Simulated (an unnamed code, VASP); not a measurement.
Two plane-wave programs on La2NbF3

File INCAR:

```
PREC     = Accurate       # precision mode
ENCUT    = 520            # plane-wave cutoff, eV
EDIFF    = 1E-7           # SCF threshold, eV
ISMEAR   = 0              # smearing method
SIGMA    = 0.1            # smearing width, eV
LREAL    = False          # projectors in reciprocal space
LASPH    = True           # aspherical terms in the spheres
NELM     = 150            # most SCF steps
ALGO     = Normal         # electronic algorithm
ISIF     = 2              # what is computed and relaxed
LWAVE    = False          # write WAVECAR
LCHARG   = False          # write CHGCAR
ISPIN    = 2              # spin polarisation
MAGMOM   = 0.04 0.04 3.12 0.02 0.02 0.02 # initial moments
LORBIT   = 11             # projections on sites
LMAXMIX  = 6              # l up to which the mixer works
GGA      = PE             # functional
NBANDS   = 41             # bands
```

KPOINTS

```
Automatic mesh
0
Gamma
  3 3 4
```

Contents of POSCAR:

```
La2NbF3
1.0
    5.9713530800      0.0000000000      0.0000000000
   -2.9856765400      5.1713434600      0.0000000000
    0.0000000000      0.0000000000      4.3955308900
La Nb F
2 1 3
Direct
    0.3333333300      0.6666666700      0.0000000000
    0.6666666700      0.3333333300      0.0000000000
    0.0000000000      0.0000000000      0.0000000000
    0.5000000000      0.0000000000      0.0000000000
    0.0000000000      0.5000000000      0.0000000000
    0.5000000000      0.5000000000      0.0000000000
```

Input for the unnamed code:

```yaml
crystal:
  lattice:
    - [5.97135308, 0.0, 0.0]
    - [-2.98567654, 5.17134346, 0.0]
    - [0.0, 0.0, 4.39553089]
  atoms:
    - { symbol: La, position: [0.33333333, 0.66666667, 0.0] }
    - { symbol: La, position: [0.66666667, 0.33333333, 0.0] }
    - { symbol: Nb, position: [0.0, 0.0, 0.0] }
    - { symbol: F, position: [0.5, 0.0, 0.0] }
    - { symbol: F, position: [0.0, 0.5, 0.0] }
    - { symbol: F, position: [0.5, 0.5, 0.0] }
basis:
  ecutwfc: 420
kpoints:
  mp_grid: { grid: [3, 3, 4] }
hamiltonian:
  xc: pbe
scf:
  occupations: { method: gaussian, width: 0.1 }
  lower_state_search: "off"
output:
  forces: true
  stress: true
  eigenvalues: true
  populations: true
magnetization:
  spin_polarized: true
```

Alike in both runs: task single point; functional PBE; k mesh 3 × 3 × 4; occupations gaussian, width 0.1 eV; collinear spin.

```csv
,VASP,unnamed code
version,VASP 6.6.1,unnamed code
potentials or method,"VASP PAW PBE potentials, release 64 (La, Nb_sv, F)","scalar-relativistic, plane waves, PAW"
plane-wave cutoff (eV),520,420
valence electrons in the cell,56,56
```

|  | VASP | unnamed code | unnamed code less VASP |
| --- | --- | --- | --- |
| gap on the k mesh at the Fermi level (eV) | none | none | - |
| net moment per atom (μB) | 0.76 | 0.76 | 0.000 |
| size of the moment on the site where the two differ most (μB) | 2.73 | 2.84 | +0.109 |

Site moments also hang on the region over which each program counts them. A gap of «none» marks a metal or a gap that the smearing closes. With one functional, cell and mesh, what is left measures potentials, basis and numerics. The unnamed code's warnings: no starting moments.

The k mesh is coarse, so the values compare programs but aren't converged. Neither program's run includes spin-orbit coupling.

How long it took:

|  | unnamed code | VASP |
| --- | --- | --- |
| wall time | 14 s | not given |
| run on | 1 thread | 1 core |
| processor | Arm Neoverse V1 | Intel Xeon 6975P-C (Granite Rapids) |
| launch command | `dft run input.yaml --threads 1 --pin off --max-ram 2560MiB --backend cpu --events-out ev --progress --plain --runs-dir out` | `mpirun -np 1 vasp_std > vasp.out` |

Each time is that of a single run on a shared host, so it is rough. A run may also have computed things that aren't shown. The unnamed code was a development build.
